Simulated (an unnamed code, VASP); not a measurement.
# KNaHCl: VASP beside the unnamed code

```xyz
4
Lattice="3.9191 0.0000 0.0000 -1.9596 3.3941 0.0000 0.0000 0.0000 7.0058" Properties=species:S:1:pos:R:3 pbc="T T T"
K     0.0000    2.2627   -0.7522
Na    1.9596    1.1314    2.4260
H     0.0000    0.0000    7.8944
Cl    0.0000    0.0000    4.1373
```

Change from the starting cell: species swapped into the BaGaSnH type (P3m1, No. 156).

Alike in both runs: functional PBE; k mesh 4 × 4 × 3; occupations gaussian, width 0.15 eV; no spin polarisation.

The unnamed code relaxed the structure, and its values are those at the end. VASP's run is a single point on that final structure, the one shown.

```csv
,VASP,unnamed code
version,VASP 6.6.1,unnamed code
potentials or method,"VASP PAW PBE potentials, release 64 (K_sv, Na_pv, H, Cl), cutoff 500 eV","scalar-relativistic, plane waves, PAW"
valence electrons in the cell,24,26
```

VASP gave:

- gap on the k mesh at the Fermi level (eV): 3.78
- least direct gap on the mesh (eV): 3.88
- pressure (GPa): 0.2
- rms of the force components (eV/Å): 0.012

**Question.** What did the unnamed code give for the same quantities?

**Answer.** gap on the k mesh at the Fermi level (eV): 3.78; least direct gap on the mesh (eV): 3.88; pressure (GPa): 0.2; rms of the force components (eV/Å): 0.013.

With one functional, cell and mesh, what is left measures potentials, basis and numerics. VASP's potentials hold 24 valence electrons a cell and the unnamed code's 26, so a difference there can come from the potentials and not from the codes.

The k mesh is coarse, so the values compare programs but aren't converged.

How long it took:

- unnamed code: 29 s of wall time on 1 thread of an Arm Neoverse V1, started by `dft run input.yaml --threads 1 --pin off --max-ram 2560MiB --backend cpu --events-out ev --progress --plain --runs-dir out`.

Each run was timed once on a host shared with other jobs, which can slow it. The unnamed code's time covers its whole relaxation, of 13 steps. The unnamed code was a development build.
